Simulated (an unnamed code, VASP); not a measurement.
## BaHgI4 in VASP and in the unnamed code

The input INCAR:

```
SYSTEM = BaHgI4
PREC = Accurate
ENCUT = 520
EDIFF = 1E-6
ISMEAR = 0
SIGMA = 0.1
LREAL = .False.
LASPH = .True.
NELM = 100
ALGO = Normal
ISIF = 2
LWAVE = .False.
LCHARG = .False.
GGA = PE
NBANDS = 34
```

KPOINTS

```
regular mesh
0
Gamma
  4 2 2
  0 0 0
```

Contents of POSCAR:

```
BaHgI4
1.0
    0.0000000000     -4.7244157835      0.0000000000
   -7.7865808341      0.0000000000      0.0559841323
    0.0671892550      0.0000000000     -8.2803959337
Ba Hg I
1 1 4
Direct
    0.5000000000      1.0000000000      0.5000000000
    1.0000000000      1.0000000000      1.0000000000
    1.0000000000      0.7610911681      0.6989040176
    0.5000000000      0.2229343805      0.8651059554
    0.5000000000      0.7770656195      0.1348940446
    1.0000000000      0.2389088319      0.3010959824
```

Input for the unnamed code:

```yaml
crystal:
  lattice:
    - [0.0, -4.7244157835, 0.0]
    - [-7.7865808341, 0.0, 0.0559841323]
    - [0.067189255, 0.0, -8.2803959337]
  atoms:
    - { symbol: Ba, position: [0.5, 1.0, 0.5] }
    - { symbol: Hg, position: [1.0, 1.0, 1.0] }
    - { symbol: I, position: [1.0, 0.7610911681, 0.6989040176] }
    - { symbol: I, position: [0.5, 0.2229343805, 0.8651059554] }
    - { symbol: I, position: [0.5, 0.7770656195, 0.1348940446] }
    - { symbol: I, position: [1.0, 0.2389088319, 0.3010959824] }
basis:
  ecutwfc: 420
kpoints:
  mp_grid: { grid: [4, 2, 2] }
hamiltonian:
  xc: pbe
scf:
  occupations: { method: gaussian, width: 0.1 }
  lower_state_search: "off"
output:
  forces: true
  stress: true
  eigenvalues: true
```

Alike in both runs: task single point; functional PBE; k mesh 4 × 2 × 2; occupations gaussian, width 0.1 eV; no spin polarisation.

|  | VASP | unnamed code |
| --- | --- | --- |
| version | VASP 6.6.1 | unnamed code |
| potentials or method | VASP PAW PBE potentials, release 64 (Ba_sv, Hg, I) | scalar-relativistic, plane waves, PAW |
| plane-wave cutoff (eV) | 520 | 420 |
| valence electrons in the cell | 50 | 98 |

```tsv
	VASP	unnamed code	unnamed code less VASP
gap on the k mesh at the Fermi level (eV)	1.27	1.28	+0.014
least direct gap on the mesh (eV)	1.34	1.35	+0.013
pressure (GPa)	0.1	0.0	-0.14
rms of the force components (eV/Å)	0.020	0.003	-0.0170
```

Atom by atom the forces differ by 0.019 eV/Å (rms over components). VASP's potentials hold 50 valence electrons a cell and the unnamed code's 98, so a difference there can come from the potentials and not from the codes.

Neither program's run includes spin-orbit coupling.

Time and hardware:

- unnamed code: 3.4 s of wall time on 4 threads of an Arm Neoverse V1, started by `dft run input.yaml --threads 4 --pin off --max-ram 10240MiB --backend cpu --events-out ev --progress --plain --runs-dir out`.

Each run was timed once on a shared host, so it is rough. A run may also have computed things that aren't shown. The unnamed code was a development build. These times show the scale of the cost.
